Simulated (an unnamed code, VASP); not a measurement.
**Two plane-wave programs on ZnHgO2**

```
Zn O Hg
1.0
     3.32639    0.00000    0.00000
     0.00000    3.32639    0.00000
     0.00000    0.00000    5.19307
Zn O Hg
1 2 1
Direct
  0.00000 0.00000 0.00000
  0.00000 0.50000 0.20343
  0.50000 0.00000 0.79657
  0.50000 0.50000 0.50000
```

Alike in both runs: task single point; functional r2SCAN; k mesh 8 × 8 × 6; occupations fermi-dirac, width 0.02 eV; no spin polarisation.

```csv
,VASP,unnamed code
version,VASP 6.6.1,unnamed code
potentials or method,"VASP PAW PBE potentials, release 64 (Zn, O, Hg)","plane waves, PAW"
plane-wave cutoff (eV),520,500
valence electrons in the cell,36,44
```

|  | VASP | unnamed code | unnamed code less VASP |
| --- | --- | --- | --- |
| pressure (GPa) | 1.3 | 0.0 | -1.32 |
| rms of the force components (eV/Å) | 0.026 | 0.000 | -0.0258 |

VASP's potentials were made for PBE, not for r2SCAN. With one functional, cell and mesh, what is left measures potentials, basis and numerics. VASP's potentials hold 36 valence electrons a cell and the unnamed code's 44, so a difference there can come from the potentials and not from the codes.

Spin-orbit coupling is off throughout.

How long it took:

|  | VASP | unnamed code |
| --- | --- | --- |
| wall time | not given | 16 s |
| run on | 1 core | 2 threads |
| processor | AMD EPYC 9R45 (Zen 5) | Arm Neoverse V1 |
| launch command | `mpirun -np 1 vasp_std > vasp.out` | `dft run input.yaml --threads 2 --pin off --max-ram 2764MiB --backend cpu --events-out ev --progress --plain --runs-dir out` |

Each time is that of a single run on a host shared with other jobs, which can slow it. A run may also have computed things that aren't shown. The unnamed code was a development build. These times show the scale of the cost.
